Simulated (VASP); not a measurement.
Set up this calculation in VASP 6.6.1, as the native input.

```yaml
Task: single point
Functional: PBE
Dispersion: D3(BJ)
Potentials_or_basis: VASP PAW PBE potentials, release 64 (Si, O)
Cutoff: 520 eV
k_mesh: 2 × 2 × 2, shifted
Occupations: fermi-dirac, width 0.2241 eV
Spin: no spin polarisation
Dipole_correction: no
Further_INCAR_settings: LREAL = Auto; ALGO = Normal; EDIFF = 1e-06; NBANDS = 63; ISYM = -1
```

The structure of SiO2 lies in POSCAR:

```
SiO2
1.0
    0.0000000000      0.0000000000      5.3265653958
    0.0000000000     -8.6298617652      0.0000000000
    7.3085432174      4.3149308826     -2.6632826979
Si O
6 12
Direct
    0.7569376955     -0.0014044362      0.9840593106
    0.3568051025      0.6836125559      0.3084083836
    0.1322572275      0.3263678372      0.6858842933
    0.2399035884     -0.0284942496     -0.0342497804
    0.8845952073      0.6624598024      0.3171203797
    0.6197442125      0.3551968578      0.7284818385
    0.5683519422      0.7006290258      0.2131796931
    0.3524420404      0.3988397933      0.6227692530
    0.9480188590     -0.0304483594      0.8358186876
    0.5081382182      0.0927928190     -0.0316461151
    0.1628025681      0.8376526198      0.3963681836
    0.8538136840      0.4442124129      0.8951326968
    0.1361959550      0.5117446852      0.2556036059
    0.8576169107      0.2635594122      0.5526786775
    0.4579567880      0.8370729849      0.9219974213
    0.0505950414      1.0199693856      0.1042152967
    0.7497957225      0.6397345076      0.4537760675
    0.3713997172      0.2882104967      0.7981795861
```

This cell differs from its parent crystal: dynamics (nvt nose hoover) at 2600 K, volume x 1.1, from the last frame before.

The input as run:

INCAR

```
  PREC = Accurate
  ENCUT = 520
  EDIFF = 1E-6
  ISMEAR = -1
  SIGMA = 0.2241
  LREAL = Auto
  LASPH = True
  NELM = 120
  ALGO = Normal
  ISIF = 2
  LWAVE = False
  LCHARG = False
  GGA = PE
  IVDW = 12
  NBANDS = 63
  GGA_COMPAT = False
  ISYM = -1
```

KPOINTS

```
explicit points
4
Reciprocal
  0.25000000   0.25000000   0.25000000 2
  0.25000000   0.25000000   0.75000000 2
  0.25000000   0.75000000   0.25000000 2
  0.25000000   0.75000000   0.75000000 2
```

Potentials or basis: VASP PAW PBE potentials, release 64 (Si, O).

Launch:

```console
$ cat potpaw_PBE.64/Si/POTCAR potpaw_PBE.64/O/POTCAR > POTCAR
$ mpirun -np 1 vasp_std > vasp.out
```

It gave:

* Pressure: -0.8 GPa
* Largest force: 7.259 eV/Å
* Band gap on the k mesh: 2.27 eV (least direct gap 2.28 eV)
* Dispersion energy per atom: -0.090 eV

Caveat: the stress differs along the axes, from -18 to 9 GPa; the atoms stand as in a frame of molecular dynamics; a shifted mesh leaves out Γ, where band edges can lie; forces of over 1 eV/Å act on the atoms, so gaps and moduli don't describe the material at rest.

Run time: 71 s on 1 thread of Intel(R) Xeon(R) 6975P-C (Granite Rapids), with other jobs on the host, peak memory 0.39 GiB.
